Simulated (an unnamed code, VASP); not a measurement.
## Two plane-wave programs on MnMo7S16

File INCAR:

```
SYSTEM = MnMo7S16
  ALGO = Normal
  EDIFF = 1E-6
  ENCUT = 520
  GGA = PS
  ISIF = 2
  ISMEAR = 0
  ISPIN = 2
  LASPH = .TRUE.
  LCHARG = .FALSE.
  LDAU = .TRUE.
  LDAUJ = 0 0 0
  LDAUL = 2 -1 -1
  LDAUPRINT = 1
  LDAUTYPE = 2
  LDAUU = 3.5 0 0
  LMAXMIX = 4
  LORBIT = 11
  LREAL = Auto
  LUSENCCL = .FALSE.
  LWAVE = .FALSE.
  MAGMOM = 3.77 -0.35 -0.35 -0.35 0 0 0 0 0 0 0 0 -0.12 -0.12 -0.12 -0.01 0 0 0 0 -0.12 -0.12 -0.12 -0.01
  NBANDS = 126
  NELM = 150
  PREC = Accurate
  SIGMA = 0.05
```

File KPOINTS:

```
k-points
0
G
  3 3 2
  0 0 0
```

POSCAR

```
MnMo7S16
1.0
    6.3379961000      0.0000000000      0.0000000000
   -3.1689980000      5.4888656000      0.0000000000
    0.0000000000      0.0000000000     12.3240000000
Mn Mo S
1 7 16
Direct
    0.1666666667      0.3333333333      0.2500000000
    0.1697462015      0.8348731008      0.2500000000
    0.6651268992      0.3302537985      0.2500000000
    0.6651268992      0.8348731008      0.2500000000
    0.3333870012      0.1666129988      0.7500000000
    0.3333870012      0.6667740025      0.7500000000
    0.8332259975      0.1666129988      0.7500000000
    0.8333333333      0.6666666667      0.7500000000
    0.1666666667      0.3333333333      0.6244031799
    0.1666596227      0.8333298114      0.6243234383
    0.6666701886      0.3333403773      0.6243234383
    0.6666701886      0.8333298114      0.6243234383
    0.3353504292      0.1646495708      0.1238619008
    0.3353504292      0.6707008585      0.1238619008
    0.8292991415      0.1646495708      0.1238619008
    0.8333333333      0.6666666667      0.1253273794
    0.1666666667      0.3333333333      0.8755968201
    0.1666596227      0.8333298114      0.8756765617
    0.6666701886      0.3333403773      0.8756765617
    0.6666701886      0.8333298114      0.8756765617
    0.3353504292      0.1646495708      0.3761380992
    0.3353504292      0.6707008585      0.3761380992
    0.8292991415      0.1646495708      0.3761380992
    0.8333333333      0.6666666667      0.3746726206
```

Input for the unnamed code:

```yaml
crystal:
  lattice:
    - [6.3379961, 0.0, 0.0]
    - [-3.168998, 5.4888656, 0.0]
    - [0.0, 0.0, 12.324]
  atoms:
    - { symbol: Mn, position: [0.1666666667, 0.3333333333, 0.25], spin: 1.0 }
    - { symbol: Mo, position: [0.1697462015, 0.8348731008, 0.25] }
    - { symbol: Mo, position: [0.6651268992, 0.3302537985, 0.25] }
    - { symbol: Mo, position: [0.6651268992, 0.8348731008, 0.25] }
    - { symbol: Mo, position: [0.3333870012, 0.1666129988, 0.75] }
    - { symbol: Mo, position: [0.3333870012, 0.6667740025, 0.75] }
    - { symbol: Mo, position: [0.8332259975, 0.1666129988, 0.75] }
    - { symbol: Mo, position: [0.8333333333, 0.6666666667, 0.75] }
    - { symbol: S, position: [0.1666666667, 0.3333333333, 0.6244031799] }
    - { symbol: S, position: [0.1666596227, 0.8333298114, 0.6243234383] }
    - { symbol: S, position: [0.6666701886, 0.3333403773, 0.6243234383] }
    - { symbol: S, position: [0.6666701886, 0.8333298114, 0.6243234383] }
    - { symbol: S, position: [0.3353504292, 0.1646495708, 0.1238619008] }
    - { symbol: S, position: [0.3353504292, 0.6707008585, 0.1238619008] }
    - { symbol: S, position: [0.8292991415, 0.1646495708, 0.1238619008] }
    - { symbol: S, position: [0.8333333333, 0.6666666667, 0.1253273794] }
    - { symbol: S, position: [0.1666666667, 0.3333333333, 0.8755968201] }
    - { symbol: S, position: [0.1666596227, 0.8333298114, 0.8756765617] }
    - { symbol: S, position: [0.6666701886, 0.3333403773, 0.8756765617] }
    - { symbol: S, position: [0.6666701886, 0.8333298114, 0.8756765617] }
    - { symbol: S, position: [0.3353504292, 0.1646495708, 0.3761380992] }
    - { symbol: S, position: [0.3353504292, 0.6707008585, 0.3761380992] }
    - { symbol: S, position: [0.8292991415, 0.1646495708, 0.3761380992] }
    - { symbol: S, position: [0.8333333333, 0.6666666667, 0.3746726206] }
basis:
  ecutwfc: 420
  ecutrho_ratio: 4
kpoints:
  mp_grid: { grid: [3, 3, 2] }
hamiltonian:
  xc: pbesol
  hubbard:
    sites:
      - { site: 0, l: d, u_eff: 3.5, starting_ns: [{ spin: up, occupation_matrix: s0up }, { spin: down, occupation_matrix: s0down }] }
    occupation_matrices:
      s0up:
        matrix:
          - [0.97, 0.0, 0.0, 0.0, 0.0]
          - [0.0, 0.02, 0.0, 0.0, 0.0]
          - [0.0, 0.0, 0.02, 0.0, 0.0]
          - [0.0, 0.0, 0.0, 0.02, 0.0]
          - [0.0, 0.0, 0.0, 0.0, 0.97]
      s0down:
        matrix:
          - [0.97, 0.0, 0.0, 0.0, 0.0]
          - [0.0, 0.02, 0.0, 0.0, 0.0]
          - [0.0, 0.0, 0.02, 0.0, 0.0]
          - [0.0, 0.0, 0.0, 0.02, 0.0]
          - [0.0, 0.0, 0.0, 0.0, 0.02]
    ns_hold: until_converged
scf:
  occupations: { method: gaussian, width: 0.05 }
  lower_state_search: "off"
  max_iter: 150
output:
  forces: true
  stress: true
  eigenvalues: true
  populations: true
  hubbard: { sites: [{ site: 0, l: d }] }
magnetization:
  spin_polarized: true
```

Alike in both runs: task single point; functional PBEsol; k mesh 3 × 3 × 2; occupations gaussian, width 0.05 eV; collinear spin; Hubbard terms Mn d U = 3.5 eV.

|  | VASP | unnamed code |
| --- | --- | --- |
| version | VASP 6.6.1 | unnamed code |
| potentials or method | VASP PAW PBE potentials, release 64 (Mn_pv, Mo_sv, S) | scalar-relativistic, plane waves, PAW |
| plane-wave cutoff (eV) | 520 | 420 |
| valence electrons in the cell | 207 | 209 |

The unnamed code gave:

* pressure (GPa): -0.8
* traceless stress, the component that is largest in VASP (GPa): 1.13
* rms of the force components (eV/Å): 0.007
* net moment per atom (μB): 0.05
* size of the moment on the site where the two differ most (μB): 3.42

Which values does VASP return?

Pressure (GPa): -0.8; traceless stress, the component that is largest in VASP (GPa): 1.13; rms of the force components (eV/Å): 0.009; net moment per atom (μB): 0.05; size of the moment on the site where the two differ most (μB): 3.52.

VASP's potentials were made for PBE, not for PBEsol. Site moments also hang on the region over which each program counts them. The programs project onto different local orbitals, so the same U acts differently, and such runs can settle in different states. Atom by atom the forces differ by 0.009 eV/Å (rms over components). VASP's potentials hold 207 valence electrons a cell and the unnamed code's 209, so a difference there can come from the potentials and not from the codes. The unnamed code's warnings: filled band counts differ across k points, specified occupation not kept, symmetry narrowed by occupation matrices.

Cost of the runs:

|  | unnamed code | VASP |
| --- | --- | --- |
| wall time | 54 s | not given |
| run on | 8 threads | 1 MPI rank |
| processor | Intel Xeon 6975P-C (Granite Rapids) | AMD EPYC 7R13 (Zen 3) |
| GPUs | none | 1 NVIDIA H100 GPU |
| launch command | `dft run input.yaml --threads 8 --pin off --max-ram 16384MiB --backend cpu --events-out ev --progress --plain --runs-dir out` | `mpirun -np 1 vasp_std > vasp.out` |

Each run was timed once on a shared host, so it is rough. A time includes anything else that the run computed. The unnamed code was a development build.
